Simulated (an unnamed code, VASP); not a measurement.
**One calculation of MoS2, two programs**

Contents of POSCAR:

```
MoS2
1.0
    3.1730199293      0.0000000000      0.0000000000
   -1.5865099647      2.7479158655      0.0000000000
    0.0000000000      0.0000000000     12.4358959592
Mo S
2 4
Direct
    0.3333333333      0.6666666667      0.2500000000
    0.6666666667      0.3333333333      0.7500000000
    0.6666666667      0.3333333333      0.3750995322
    0.6666666667      0.3333333333      0.1249004678
    0.3333333333      0.6666666667      0.8750995322
    0.3333333333      0.6666666667      0.6249004678
```

File INCAR.step1:

```
ALGO = Normal ; EDIFF = 1E-4
ENCUT = 520 ; GGA = PE
ISMEAR = 0 ; LASPH = T
LCHARG = F ; LREAL = F
LWAVE = T ; NBANDS = 35
NELM = 100 ; PREC = Accurate
SIGMA = 0.01
```

The input INCAR.step2:

```
ALGO = Normal ; EDIFF = 1E-7
ENCUT = 520 ; ISIF = 2
ISMEAR = 0 ; ISTART = 1
LASPH = T ; LCHARG = F
LMIXTAU = T ; LREAL = F
LWAVE = F ; METAGGA = R2SCAN
NBANDS = 35 ; NELM = 100
PREC = Accurate ; SIGMA = 0.01
```

Contents of KPOINTS:

```
k-points
0
Gamma
  12 12 2
```

Input for the unnamed code:

```yaml
crystal:
  lattice:
    - [3.1730199293, 0.0, 0.0]
    - [-1.5865099647, 2.7479158655, 0.0]
    - [0.0, 0.0, 12.4358959592]
  atoms:
    - { symbol: Mo, position: [0.3333333333, 0.6666666667, 0.25] }
    - { symbol: Mo, position: [0.6666666667, 0.3333333333, 0.75] }
    - { symbol: S, position: [0.6666666667, 0.3333333333, 0.3750995322] }
    - { symbol: S, position: [0.6666666667, 0.3333333333, 0.1249004678] }
    - { symbol: S, position: [0.3333333333, 0.6666666667, 0.8750995322] }
    - { symbol: S, position: [0.3333333333, 0.6666666667, 0.6249004678] }
kpoints:
  mp_grid: { grid: [12, 12, 2] }
  band_path:
    path:
      - [0.0, 0.0, 0.0]
      - [0.5, 0.0, 0.0]
      - [0.3333333333, 0.3333333333, 0.0]
      - [0.0, 0.0, 0.5]
      - [0.5, 0.0, 0.5]
      - [0.3333333333, 0.3333333333, 0.5]
      - [0.177083, 0.177083, 0.0]
    npoints: 1
hamiltonian:
  xc: r2scan
scf:
  occupations: { method: fixed }
  n_extra_bands: 5
output:
  forces: true
  stress: true
  eigenvalues: true
  write_density: true
  write_potential: true
  elf: true
  volumetric_format: npy
```

Alike in both runs: task single point; functional r2SCAN; k mesh 12 × 12 × 2; no spin polarisation.

|  | VASP | unnamed code |
| --- | --- | --- |
| version | VASP 6.6.1 | unnamed code |
| potentials or method | VASP PAW PBE potentials, release 64 (Mo_sv, S) | plane waves, PAW |
| plane-wave cutoff (eV) | 520 | 500 |
| occupations | gaussian, width 0.01 eV | fixed |
| valence electrons in the cell | 52 | 52 |

|  | VASP | unnamed code | unnamed code less VASP |
| --- | --- | --- | --- |
| gap on the k mesh at the Fermi level (eV) | 1.05 | 1.04 | -0.011 |
| pressure (GPa) | 1.2 | 1.2 | -0.05 |
| traceless stress, the component that is largest in VASP (GPa) | -0.16 | -0.10 | +0.058 |
| rms of the force components (eV/Å) | 0.024 | 0.026 | +0.0020 |

VASP's potentials were made for PBE, not for r2SCAN. Atom by atom the forces differ by 0.002 eV/Å (rms over components).

Run times:

|  | unnamed code | VASP |
| --- | --- | --- |
| wall time | 7 s | not given |
| run on | 2 threads | 1 core |
| processor | AMD EPYC 7R13 (Zen 3) | AMD EPYC 7R43 (Zen 3) |
| launch command | `dft run input.yaml --threads 2 --pin off --max-ram 20275MiB --backend cpu --events-out ev --progress --plain --runs-dir out` | `mpirun -np 1 vasp_std > vasp.out` |

Each run was timed once on a shared host, so it is rough. A run may also have computed things that aren't shown. The unnamed code was a development build.
